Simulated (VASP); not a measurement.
Write the native input for VASP 6.6.1 that does the following.

- Task: single point
- Functional: PBEsol
- Potentials or basis: VASP PAW PBE potentials, release 64 (Mg, Se)
- Cutoff: 600 eV
- k mesh: 4 × 6 × 4
- Occupations: gaussian, width 0.02 eV
- Spin: no spin polarisation
- Dipole correction: no
- Further INCAR settings: ALGO = Normal; EDIFF = 1e-06; NBANDS = 26

The structure of MgSe lies in POSCAR:

```
MgSe
1.0
    6.8913306000      0.0000000000      0.0000000000
    0.0000000000      4.4022418000      0.0000000000
    0.0000000000      0.0000000000      7.4273396000
Mg Se
4 4
Direct
    0.8448800000      0.7500000000      0.3987360000
    0.6551200000      0.2500000000      0.8987360000
    0.3448800000      0.7500000000      0.1012640000
    0.1551200000      0.2500000000      0.6012640000
    0.7724240000      0.2500000000      0.5708530000
    0.7275760000      0.7500000000      0.0708530000
    0.2724240000      0.2500000000      0.9291470000
    0.2275760000      0.7500000000      0.4291470000
```

The input as run:

INCAR

```
PREC = Accurate
ENCUT = 600
EDIFF = 1E-6
ISMEAR = 0
SIGMA = 0.02
LREAL = F
LASPH = T
NELM = 120
ALGO = Normal
ISIF = 2
LWAVE = F
LCHARG = F
GGA = PS
NBANDS = 26
GGA_COMPAT = F
```

KPOINTS

```
Automatic mesh
0
Gamma
  4 6 4
```

Potentials or basis: VASP PAW PBE potentials, release 64 (Mg, Se).

The run is started by

```console
$ cat potpaw_PBE.64/Mg/POTCAR potpaw_PBE.64/Se/POTCAR > POTCAR
$ mpirun -np 1 vasp_std > vasp.out
```

It gave:

```yaml
Pressure: -1.2 GPa
Largest_force: 0.048 eV/Å
Band_gap_on_the_k_mesh: 2.25 eV
```

Caveat: the PAW data sets were made with another functional, which shifts forces and pressure a little.

Run time: 8.3 min on 1 thread of AMD EPYC 7R13, on a shared host, peak memory 0.45 GiB.
